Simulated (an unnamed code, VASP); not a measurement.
# Two plane-wave programs on Zr4Ag

```
Zr Ag
1.0
    -2.93131    2.93131    2.48935
     2.93131   -2.93131    2.48935
     2.93131    2.93131   -2.48935
Zr Ag
4 1
Cartesian
  1.6856 1.6856 0.0000
  1.2457 1.2457 2.4893
  1.2457 -1.2457 2.4893
  -1.2457 1.2457 2.4893
  0.0000 0.0000 0.0000
```

Alike in both runs: task relaxation of cell and atoms; functional PBE; k mesh 4 × 4 × 4; occupations gaussian, width 0.2 eV; no spin polarisation.

|  | VASP | unnamed code |
| --- | --- | --- |
| version | VASP 6.6.1 | unnamed code |
| potentials or method | VASP PAW PBE potentials, release 64 (Zr_sv, Ag), cutoff 600 eV | scalar-relativistic, plane waves, PAW |
| valence electrons in the cell | 59 | 67 |

The unnamed code gave:

* gap on the k mesh at the Fermi level, each at its own relaxed structure (eV): none
* relaxed volume (Å³/atom): 25.32
* relaxed cell length with the largest relative difference (Å): 5.548

Q: Which values does VASP return?

A: gap on the k mesh at the Fermi level, each at its own relaxed structure (eV): none; relaxed volume (Å³/atom): 25.48; relaxed cell length with the largest relative difference (Å): 5.560.

A gap of «none» marks a metal or a gap that the smearing closes. VASP's potentials hold 59 valence electrons a cell and the unnamed code's 67, so a difference there can come from the potentials and not from the codes.

The k mesh is coarse, so the values compare programs but aren't converged. Noted on VASP's run: the volume moved by over 15 %.

Run times:

|  | VASP | unnamed code |
| --- | --- | --- |
| wall time | not given | 17 s |
| run on | 1 core | 1 thread |
| processor | Intel Xeon Platinum 8375C (Ice Lake) | Intel Xeon 6975P-C (Granite Rapids) |
| launch command | `mpirun -np 1 vasp_std > vasp.out` | `dft run input.yaml --threads 1 --pin off --max-ram 2560MiB --backend cpu --events-out ev --progress --plain --runs-dir out` |

Each time is that of a single run on a shared host, so it is rough. The unnamed code's time covers its whole relaxation, of 9 steps. The unnamed code was a development build.
